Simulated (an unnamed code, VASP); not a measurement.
# ZnCd2Se2S in VASP and in the unnamed code

```
CELL_PARAMETERS angstrom
2.10043 1.21268 10.36447
-2.10043 1.21268 10.36447
0.00000 -2.42537 10.36447
ATOMIC_POSITIONS crystal
Zn 0.26445 0.26445 0.26445
Cd 0.81810 0.81810 0.81810
Cd 0.04175 0.04175 0.04175
Se 0.18461 0.18461 0.18461
Se 0.95549 0.95549 0.95549
S 0.73591 0.73591 0.73591
```

Alike in both runs: task relaxation of cell and atoms; functional PBE; k mesh 6 × 6 × 6; occupations gaussian, width 0.02 eV; no spin polarisation.

|  | VASP | unnamed code |
| --- | --- | --- |
| version | VASP 6.6.1 | unnamed code |
| potentials or method | VASP PAW PBE potentials, release 64 (Zn, Cd, Se, S) | scalar-relativistic, plane waves, PAW |
| plane-wave cutoff (eV) | 600 | 420 |
| valence electrons in the cell | 54 | 90 |

```tsv
	VASP	unnamed code	unnamed code less VASP
gap on the k mesh at the Fermi level, each at its own relaxed structure (eV)	0.66	0.67	+0.017
relaxed volume (Å³/atom)	26.54	26.40	-0.142
relaxed length of the cell vector where the two differ most in proportion (Å)	10.664	10.644	-0.0196
```

VASP's potentials hold 54 valence electrons a cell and the unnamed code's 90, so a difference there can come from the potentials and not from the codes.

Time and hardware:

- unnamed code: 7.3 s of wall time on 4 threads of an Intel Xeon 6975P-C (Granite Rapids), started by `dft run input.yaml --threads 4 --pin off --max-ram 8192MiB --backend cpu --events-out ev --progress --plain --runs-dir out`.

Each time is that of a single run on a shared host, so it is rough. The unnamed code's time covers its whole relaxation, of 2 steps. The unnamed code was a development build. These times show the scale of the cost.
